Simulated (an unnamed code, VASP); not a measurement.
## Two plane-wave programs on Sc

```
Sc
1.0
     3.09342    0.00000    0.00000
    -1.54671    2.67898    0.00000
     0.00000    0.00000    4.78067
Sc
2
Direct
  0.33333 0.66667 0.25000
  0.66667 0.33333 0.75000
```

Alike in both runs: task single point; functional LDA; k mesh 18 × 18 × 11; occupations fermi-dirac, width 0.05 eV; collinear spin.

```csv
,VASP,unnamed code
version,VASP 6.6.1,unnamed code
potentials or method,"VASP PAW LDA potentials, release 64 (Sc_sv)","plane waves (420 eV) with PAW, scalar-relativistic"
plane-wave cutoff (eV),520,420
valence electrons in the cell,22,22
```

|  | VASP | unnamed code | unnamed code less VASP |
| --- | --- | --- | --- |
| pressure (GPa) | 9.9 | 9.7 | -0.16 |
| traceless stress, the component that is largest in VASP (GPa) | -0.30 | -0.33 | -0.024 |
| net moment per atom (μB) | 0.00 | 0.00 | 0.000 |

The unnamed code warns that its potentials were made for another functional, while VASP's fit it. LDA's correlation is that of Perdew and Zunger in VASP and of Perdew and Wang (1992) in the unnamed code. The unnamed code's warnings: seeded moment not kept.
